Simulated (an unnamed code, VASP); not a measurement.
**One calculation of SiC3, two programs**

```
CELL_PARAMETERS angstrom
2.78666 1.59911 3.27879
-2.99296 1.65934 3.42392
-0.05099 -3.23945 3.34207
ATOMIC_POSITIONS crystal
Si 0.62373 0.62323 0.62511
Si 0.38426 0.37972 0.38306
C 0.70262 0.14619 0.13741
C 0.84245 0.29251 0.85941
C 0.14345 0.71656 0.13840
C 0.28943 0.85457 0.83998
C 0.15423 0.14169 0.71185
C 0.85983 0.84554 0.30478
```

Change from the starting cell: cell x1, atoms moved at random (sigma 0.05 Å) and cell strained at random (1.5 %), then relaxed without symmetry.

Alike in both runs: task relaxation of cell and atoms; functional PBE; k mesh 3 × 3 × 3; occupations gaussian, width 0.1 eV; no spin polarisation.

|  | VASP | unnamed code |
| --- | --- | --- |
| version | VASP 6.6.1 | unnamed code |
| potentials or method | VASP PAW PBE potentials, release 64 (Si, C) | scalar-relativistic, plane waves, PAW |
| plane-wave cutoff (eV) | 600 | 420 |
| valence electrons in the cell | 32 | 32 |

VASP gave:

```
gap on the k mesh at the Fermi level, each at its own relaxed structure (eV)  : 1.47
relaxed volume (Å³/atom)                                                      : 11.37
relaxed length of the cell vector where the two differ most in proportion (Å) : 4.645
```

Problem. What did the unnamed code give for the same quantities?

Solution. gap on the k mesh at the Fermi level, each at its own relaxed structure (eV): 1.48; relaxed volume (Å³/atom): 11.42; relaxed length of the cell vector where the two differ most in proportion (Å): 4.660.

The k mesh is coarse, so the values compare programs but aren't converged.

Run times:

|  | VASP | unnamed code |
| --- | --- | --- |
| wall time | not given | 17 s |
| run on | 1 core | 1 thread |
| processor | Intel Xeon 6975P-C (Granite Rapids) | Arm Neoverse V2 |
| launch command | `mpirun -np 1 vasp_std > vasp.out` | `dft run input.yaml --threads 1 --pin off --max-ram 2560MiB --backend cpu --events-out ev --progress --plain --runs-dir out` |

Each run was timed once on a shared host, so it is rough. The unnamed code's time covers its whole relaxation, of 5 steps. The unnamed code was a development build. These times show the scale of the cost.
